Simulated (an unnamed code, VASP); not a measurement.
## Two plane-wave programs on MgO2

The input INCAR:

```
PREC = Accurate
ENCUT = 520
EDIFF = 1E-7
ISMEAR = 0
SIGMA = 0.05
LREAL = F
LASPH = T
NELM = 80
ALGO = Normal
ISIF = 2
LWAVE = F
LCHARG = F
GGA = PS
NBANDS = 14
```

Contents of KPOINTS:

```
Automatic mesh
0
Gamma
  12 12 12
```

The input POSCAR:

```
MgO2
1.0
    1.6288324313      0.9404068427      3.3891595087
   -1.6288324313      0.9404068427      3.3891595087
    0.0000000000     -1.8808136853      3.3891595087
Mg O
1 2
Direct
    0.0000000000      0.0000000000      0.0000000000
    0.4287860000      0.4287860000      0.4287860000
    0.5712140000      0.5712140000      0.5712140000
```

Input for the unnamed code:

```yaml
crystal:
  lattice:
    - [1.6288324313, 0.9404068427, 3.3891595087]
    - [-1.6288324313, 0.9404068427, 3.3891595087]
    - [0.0, -1.8808136853, 3.3891595087]
  atoms:
    - { symbol: Mg, position: [0.0, 0.0, 0.0] }
    - { symbol: O, position: [0.428786, 0.428786, 0.428786] }
    - { symbol: O, position: [0.571214, 0.571214, 0.571214] }
basis:
  ecutwfc: 420
kpoints:
  mp_grid: { grid: [12, 12, 12] }
hamiltonian:
  xc: pbesol
scf:
  occupations: { method: gaussian, width: 0.05 }
output:
  forces: true
  stress: true
  eigenvalues: true
```

Change from the starting cell: strain +0.015 along x and y, -0.030 along z, atoms carried along.

Alike in both runs: task single point; functional PBEsol; k mesh 12 × 12 × 12; occupations gaussian, width 0.05 eV; no spin polarisation.

|  | VASP | unnamed code |
| --- | --- | --- |
| version | VASP 6.6.1 | unnamed code |
| potentials or method | VASP PAW PBE potentials, release 64 (Mg, O) | scalar-relativistic, plane waves, PAW |
| plane-wave cutoff (eV) | 520 | 420 |
| valence electrons in the cell | 14 | 22 |

|  | VASP | unnamed code | unnamed code less VASP |
| --- | --- | --- | --- |
| gap on the k mesh at the Fermi level (eV) | 2.85 | 2.88 | +0.025 |
| least direct gap on the mesh (eV) | 2.87 | 2.90 | +0.030 |
| pressure (GPa) | -2.1 | -2.1 | +0.07 |
| traceless stress, the component that is largest in VASP (GPa) | 11.46 | 10.11 | -1.344 |
| rms of the force components (eV/Å) | 0.485 | 0.374 | -0.1110 |

VASP's potentials were made for PBE, not for PBEsol. Atom by atom the forces differ by 0.111 eV/Å (rms over components). VASP's potentials hold 14 valence electrons a cell and the unnamed code's 22, so a difference there can come from the potentials and not from the codes.

Cost of the runs:

|  | unnamed code | VASP |
| --- | --- | --- |
| wall time | 3.5 s | not given |
| run on | 1 thread | 1 core |
| processor | Arm Neoverse V2 | Intel Xeon Platinum 8488C (Sapphire Rapids) |
| launch command | `dft run input.yaml --threads 1 --pin off --max-ram 2560MiB --backend cpu --events-out ev --progress --plain --runs-dir out` | `mpirun -np 1 vasp_std > vasp.out` |

Each run was timed once on a host shared with other jobs, which can slow it. A run may also have computed things that aren't shown. The unnamed code was a development build.
